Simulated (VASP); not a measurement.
Here is a VASP 6.6.1 calculation.

INCAR

```
SYSTEM = Ta2Al3Sn
ALGO     = Fast           ! electronic algorithm
EDIFF    = 1E-7           ! SCF threshold, eV
ENCUT    = 520            ! plane-wave cutoff, eV
GGA      = PE             ! functional
ISIF     = 2              ! what is computed and relaxed
ISMEAR   = 0              ! smearing method
LASPH    = .TRUE.         ! aspherical terms in the spheres
LCHARG   = .FALSE.        ! write CHGCAR
LREAL    = .FALSE.        ! projectors in reciprocal space
LWAVE    = .FALSE.        ! write WAVECAR
NBANDS   = 32             ! bands
NELM     = 100            ! most SCF steps
PREC     = Accurate       ! precision mode
SIGMA    = 0.1            ! smearing width, eV
```

Contents of KPOINTS:

```
k-points
0
G
  10 10 6
  0 0 0
```

The input POSCAR:

```
Ta2Al3Sn
1.0
    3.9010438874      0.0000000000      0.0000000000
    0.0000000000      3.9010438874      0.0000000000
    0.0000000000      0.0000000000      7.1712966269
Ta Al Sn
2 3 1
Direct
    0.5000000000      0.0000000000      0.3108078438
    0.0000000000      0.5000000000      0.6891921562
    0.0000000000      0.0000000000      0.0000000000
    0.5000000000      0.0000000000      0.6821697858
    0.0000000000      0.5000000000      0.3178302142
    0.5000000000      0.5000000000      0.0000000000
```

Potentials or basis: VASP PAW PBE potentials, release 64 (Ta_pv, Al, Sn_d).

Run with:

```bash
$ cat potpaw_PBE.64/Ta_pv/POTCAR potpaw_PBE.64/Al/POTCAR potpaw_PBE.64/Sn_d/POTCAR > POTCAR
$ mpirun -np 1 vasp_std > vasp.out
```

(1) What does it give for the band gap on the k mesh?

(2) Predict the pressure.

(3) Predict the largest force.

Results:

(1) zero (an odd number of electrons rules out a gap without spin polarisation).

(2) 0.0 GPa.

(3) 0.004 eV/Å.

Caveat: spin-orbit coupling is left out, which moves the levels of the heavy elements.

Run time: the PBE single point behind this (6 atoms in its input) took 5 min (wall time) on one MPI rank of Intel Xeon Platinum 8259CL (Skylake/Cascade Lake). The host was shared with other jobs.
